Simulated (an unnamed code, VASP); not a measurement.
**Two plane-wave programs on MgSe2**

The input POSCAR:

```
MgSe2
1.0
    6.5254093345      0.0000000000      0.0000000000
    0.0000000000      6.5254093345      0.0000000000
    0.0000000000      0.0000000000      6.5254093345
Mg Se
4 8
Direct
    0.5000000000      0.5000000000      0.0000000000
    0.5000000000      0.0000000000      0.5000000000
    0.0000000000      0.5000000000      0.5000000000
    0.0000000000      0.0000000000      0.0000000000
    0.1083085854      0.8916914146      0.3916914146
    0.8916914146      0.3916914146      0.1083085854
    0.3916914146      0.1083085854      0.8916914146
    0.6083085854      0.6083085854      0.6083085854
    0.8916914146      0.1083085854      0.6083085854
    0.1083085854      0.6083085854      0.8916914146
    0.6083085854      0.8916914146      0.1083085854
    0.3916914146      0.3916914146      0.3916914146
```

File INCAR.step1:

```
SYSTEM = MgSe2
  ALGO = Normal
  EDIFF = 1E-5
  ENCUT = 660
  GGA = PE
  GGA_COMPAT = .False.
  ISMEAR = 0
  LASPH = .True.
  LCHARG = .False.
  LREAL = .False.
  LWAVE = .True.
  NBANDS = 40
  NELM = 120
  PREC = Accurate
  SIGMA = 0.1
```

The input INCAR.step2:

```
SYSTEM = MgSe2
  ALGO = Normal
  EDIFF = 1E-6
  ENCUT = 660
  GGA_COMPAT = .False.
  ISIF = 2
  ISMEAR = 0
  ISTART = 1
  LASPH = .True.
  LCHARG = .False.
  LMIXTAU = .True.
  LREAL = .False.
  LWAVE = .False.
  METAGGA = R2SCAN
  NBANDS = 40
  NELM = 120
  PREC = Accurate
  SIGMA = 0.1
```

Contents of KPOINTS:

```
k-points
0
Gamma
  4 4 4
  0 0 0
```

Input for the unnamed code:

```yaml
crystal:
  lattice:
    - [6.5254093345, 0.0, 0.0]
    - [0.0, 6.5254093345, 0.0]
    - [0.0, 0.0, 6.5254093345]
  atoms:
    - { symbol: Mg, position: [0.5, 0.5, 0.0] }
    - { symbol: Mg, position: [0.5, 0.0, 0.5] }
    - { symbol: Mg, position: [0.0, 0.5, 0.5] }
    - { symbol: Mg, position: [0.0, 0.0, 0.0] }
    - { symbol: Se, position: [0.1083085854, 0.8916914146, 0.3916914146] }
    - { symbol: Se, position: [0.8916914146, 0.3916914146, 0.1083085854] }
    - { symbol: Se, position: [0.3916914146, 0.1083085854, 0.8916914146] }
    - { symbol: Se, position: [0.6083085854, 0.6083085854, 0.6083085854] }
    - { symbol: Se, position: [0.8916914146, 0.1083085854, 0.6083085854] }
    - { symbol: Se, position: [0.1083085854, 0.6083085854, 0.8916914146] }
    - { symbol: Se, position: [0.6083085854, 0.8916914146, 0.1083085854] }
    - { symbol: Se, position: [0.3916914146, 0.3916914146, 0.3916914146] }
basis:
  ecutwfc: 500
kpoints:
  mp_grid: { grid: [4, 4, 4] }
hamiltonian:
  xc: r2scan
scf:
  occupations: { method: gaussian, width: 0.1 }
output:
  forces: true
  stress: true
  eigenvalues: true
```

Alike in both runs: task single point; functional r2SCAN; k mesh 4 × 4 × 4; occupations gaussian, width 0.1 eV; no spin polarisation.

```csv
,VASP,unnamed code
version,VASP 6.6.1,unnamed code
potentials or method,"VASP PAW PBE potentials, release 64 (Mg, Se)","scalar-relativistic, plane waves, PAW"
plane-wave cutoff (eV),660,500
valence electrons in the cell,56,168
```

```tsv
	VASP	unnamed code	unnamed code less VASP
gap on the k mesh at the Fermi level (eV)	1.91	1.92	+0.009
least direct gap on the mesh (eV)	1.96	1.96	+0.003
pressure (GPa)	-2.2	-2.0	+0.18
rms of the force components (eV/Å)	0.275	0.281	+0.0060
```

VASP's potentials were made for PBE, not for r2SCAN. Atom by atom the forces differ by 0.006 eV/Å (rms over components). VASP's potentials hold 56 valence electrons a cell and the unnamed code's 168, so a difference there can come from the potentials and not from the codes.

How long it took:

|  | unnamed code | VASP |
| --- | --- | --- |
| wall time | 18 s | not given |
| run on | 2 threads | 1 core |
| processor | Arm Neoverse V1 | virtual AMD Turin |
| launch command | `dft run input.yaml --threads 2 --pin off --max-ram 5120MiB --backend cpu --events-out ev --progress --plain --runs-dir out` | `mpirun -np 1 vasp_std > vasp.out` |

Each run was timed once on a shared host, so it is rough. A time includes anything else that the run computed. The unnamed code was a development build.
